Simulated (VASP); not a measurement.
# InP (pbe) (R3m) in VASP: relaxation of the atoms with PBE

Aim: the relaxation of the atoms of InP (pbe) with PBE.

All numbers are computed with VASP 6.6.1; they aren't measurements. Logs are shortened: lines on timing, memory, paths and dates and some standing lists are left out, and cuts for length are marked.

## 1. The cell of the first run

It takes space group R3m (No. 160, trigonal). Conventional cell: a = 4.151 Å, b = 4.151 Å, c = 10.411 Å, α = 90.00°, β = 90.00°, γ = 120.00°. Within 3.4 Å of In (site symmetry 3m) lie 4 P at 2.56 to 2.58 Å. P (site symmetry 3m) has 4 In at 2.56 to 2.58 Å within 3.4 Å.

## 2. Relaxation of the atoms, PBE (strained cell)

INCAR reads:

```
SYSTEM = InP
  ALGO = Normal
  EDIFF = 1E-7
  EDIFFG = -0.002
  ENCUT = 450
  GGA = PE
  GGA_COMPAT = .FALSE.
  IBRION = 2
  ISIF = 2
  ISMEAR = 0
  LASPH = .TRUE.
  LCHARG = .FALSE.
  LREAL = .FALSE.
  LWAVE = .FALSE.
  NELM = 120
  NELMIN = 4
  NSW = 60
  PREC = Accurate
  SIGMA = 0.02
```

KPOINTS reads:

```
k-points
0
G
  9 9 9
  0 0 0
```

POSCAR reads:

```
InP
1.0
    0.0470396208      2.9818992043      2.9818992043
    2.9818992043      0.0470396208      2.9818992043
    2.9818992043      2.9818992043      0.0470396208
In P
1 1
Direct
    0.0013042067      0.0013042067      0.0013042067
    0.2486957933      0.2486957933      0.2486957933
```

Potentials or basis: VASP PAW PBE potentials, release 64 (In_d, P).

Command:

```bash
cat potpaw_PBE.64/In_d/POTCAR potpaw_PBE.64/P/POTCAR > POTCAR
mpirun -np 1 vasp_std > vasp.out
```

OUTCAR:

```text
SYSTEM = InP
   EDIFF = 1E-7
   EDIFFG = -0.002
   ENCUT = 450
   GGA = PE
   IBRION = 2
   ISIF = 2
   ISMEAR = 0
   LASPH = .TRUE.
   LREAL = .FALSE.
   NELM = 120
   NELMIN = 4
   NSW = 60
   PREC = Accurate

 ion  position               nearest neighbor table
   1  0.001  0.001  0.001-   2 2.56   2 2.56   2 2.56   2 2.58
   2  0.249  0.249  0.249-   1 2.56   1 2.56   1 2.56   1 2.58

  LATTYP: Found a trigonal (rhomboedric) cell.
 ALAT       =     4.2173046434
 COS(alpha) =     0.5157108860

  Lattice vectors:

 A1 = (   0.0470396208,   2.9818992043,   2.9818992043)
 A2 = (   2.9818992043,   0.0470396208,   2.9818992043)
 A3 = (   2.9818992043,   2.9818992043,   0.0470396208)

Analysis of symmetry for initial positions (statically):
=====================================================================
 Subroutine PRICEL returns:
 Original cell was already a primitive cell.

 Routine SETGRP: Setting up the symmetry group for a
 trigonal (rhombohedral) supercell.

 Subroutine GETGRP returns: Found  6 space group operations
 (whereof  6 operations were pure point group operations)
 out of a pool of 12 trial point group operations.

The static configuration has the point symmetry C_3v.

Analysis of symmetry for dynamics (positions and initial velocities):
=====================================================================
 Subroutine PRICEL returns:
 Original cell was already a primitive cell.

 Routine SETGRP: Setting up the symmetry group for a
 trigonal (rhombohedral) supercell.

 Subroutine GETGRP returns: Found  6 space group operations
 (whereof  6 operations were pure point group operations)
 out of a pool of 12 trial point group operations.

The dynamic configuration has the point symmetry C_3v.

 Subroutine INISYM returns: Found  6 space group operations
 (whereof  6 operations are pure point group operations),
 and found     1 'primitive' translations

----------------------------------------------------------------------------------------

                                     Primitive cell

  volume of cell :      51.7738

  direct lattice vectors                    reciprocal lattice vectors
     0.047039621  2.981899204  2.981899204    -0.171699152  0.169032652  0.169032652
     2.981899204  0.047039621  2.981899204     0.169032652 -0.171699152  0.169032652
[... 147 lines left out ...]
 VOLUME and BASIS-vectors are now :
 -----------------------------------------------------------------------------
  energy-cutoff  :      450.00
  volume of cell :       51.77
      direct lattice vectors                 reciprocal lattice vectors
     0.047039621  2.981899204  2.981899204    -0.171699152  0.169032652  0.169032652
     2.981899204  0.047039621  2.981899204     0.169032652 -0.171699152  0.169032652
     2.981899204  2.981899204  0.047039621     0.169032652  0.169032652 -0.171699152

 POSITION                                       TOTAL-FORCE (eV/Angst)
 -----------------------------------------------------------------------------------
      0.00784      0.00784      0.00784        -0.001539     -0.001539     -0.001539
      1.49487      1.49487      1.49487         0.001539      0.001539      0.001539
 -----------------------------------------------------------------------------------
    total drift:                                0.000200      0.000200      0.000200

  FREE ENERGIE OF THE ION-ELECTRON SYSTEM (eV)
  ---------------------------------------------------
  free  energy   TOTEN  =        -8.3979321496 eV

  energy  without entropy=       -8.3979321496  energy(sigma->0) =       -8.39793215

--------------------------------------- Ionic step        2  -------------------------------------------

 number of electron      18.0000001 magnetization

 Free energy of the ion-electron system (eV)
  ---------------------------------------------------
  ext. energy  EPLUGINS =         0.00000000
  ---------------------------------------------------
  free energy    TOTEN  =        -8.39793257 eV

  energy without entropy =       -8.39793257  energy(sigma->0) =       -8.39793257

 E-fermi :   5.0697     XC(G=0):  -9.1590

 val. band max:        4.9367627043   @ k =   0.0000   0.0000   0.0000
 cond. band min:       5.4307623744   @ k =   0.0000   0.0000   0.0000
 fundamental gap:      0.4939996701
 Fermi energy:         5.0697201791

 k-point     1 :       0.0000    0.0000    0.0000
  band No.  band energies     occupation
      1      -9.2484      2.00000
      2      -9.2484      2.00000
      3      -9.2466      2.00000
      4      -9.1096      2.00000
      5      -9.1096      2.00000
      6      -6.4418      2.00000
      7       4.7786      2.00000
      8       4.9368      2.00000
      9       4.9368      2.00000
     10       5.4308      0.00000
     11       8.8310      0.00000
     12       9.0623      0.00000
     13       9.0623      0.00000
[... 354 lines left out ...]
  band No.  band energies     occupation
      1      -9.4118      2.00000
      2      -9.1588      2.00000
      3      -9.1547      2.00000
      4      -9.1522      2.00000
      5      -9.0785      2.00000
      6      -4.3118      2.00000
      7      -0.5698      2.00000
      8       2.6290      2.00000
      9       2.7871      2.00000
     10       6.6906      0.00000
     11       7.2597      0.00000
     12      13.5672      0.00000
     13      13.9036      0.00000

 [... further k-points ...]
[... 5 lines left out ...]
  --------------------------------------------------------------------------------------
  -------------------------------------------------------------------------------------
  Total        0.4318142      0.4318142      0.4318142     -0.2202896     -0.2202896     -0.2202896
  in kB       13.3628119     13.3628119     13.3628119     -6.8170248     -6.8170248     -6.8170248
  external PRESSURE =      13.3628119 kB  Pullay stress =       0.0000000 kB

 VOLUME and BASIS-vectors are now :
 -----------------------------------------------------------------------------
  energy-cutoff  :      450.00
  volume of cell :       51.77
      direct lattice vectors                 reciprocal lattice vectors
     0.047039621  2.981899204  2.981899204    -0.171699152  0.169032652  0.169032652
     2.981899204  0.047039621  2.981899204     0.169032652 -0.171699152  0.169032652
     2.981899204  2.981899204  0.047039621     0.169032652  0.169032652 -0.171699152

 POSITION                                       TOTAL-FORCE (eV/Angst)
 -----------------------------------------------------------------------------------
      0.00777      0.00777      0.00777        -0.000334     -0.000334     -0.000334
      1.49494      1.49494      1.49494         0.000334      0.000334      0.000334
 -----------------------------------------------------------------------------------
    total drift:                                0.000409      0.000409      0.000409

  FREE ENERGIE OF THE ION-ELECTRON SYSTEM (eV)
  ---------------------------------------------------
  free  energy   TOTEN  =        -8.3979325741 eV

  energy  without entropy=       -8.3979325741  energy(sigma->0) =       -8.39793257

 reached required accuracy - stopping structural energy minimisation
```

CONTCAR:

```text
InP
   1.00000000000000
     0.0470396208000000    2.9818992042999999    2.9818992042999999
     2.9818992042999999    0.0470396208000000    2.9818992042999999
     2.9818992042999999    2.9818992042999999    0.0470396208000000
  In              P
     1     1
Direct
     0.0012918538894583    0.0012918538894583    0.0012918538894583
     0.2487081461105417    0.2487081461105417    0.2487081461105417

  0.00000000E+00  0.00000000E+00  0.00000000E+00
  0.00000000E+00  0.00000000E+00  0.00000000E+00
```

Wall time 61 s (1 thread of AMD EPYC 7R13, shared host); peak memory 0.2 GiB.

What came out:

- Free energy: -8.3979 eV
- Energy gained by relaxing: 0.0 meV/atom
- Ionic steps: 2
- Pressure after relaxing: 1.3 GPa
- Band gap on the k mesh: 0.49 eV, direct

Final structure:
```cif
data_structure
_symmetry_space_group_name_H-M 'P 1'
_symmetry_Int_Tables_number 1
_cell_length_a 4.2173
_cell_length_b 4.2173
_cell_length_c 4.2173
_cell_angle_alpha 58.955
_cell_angle_beta 58.955
_cell_angle_gamma 58.955
_cell_volume 51.77
loop_
_atom_site_label
_atom_site_type_symbol
_atom_site_fract_x
_atom_site_fract_y
_atom_site_fract_z
_atom_site_occupancy
In1 In 0.00129 0.00129 0.00129 1
P1 P 0.24871 0.24871 0.24871 1
```

Caveat: the cell differs from its parent crystal (strained cell); spin-orbit coupling is left out, which moves the levels of the heavy elements.
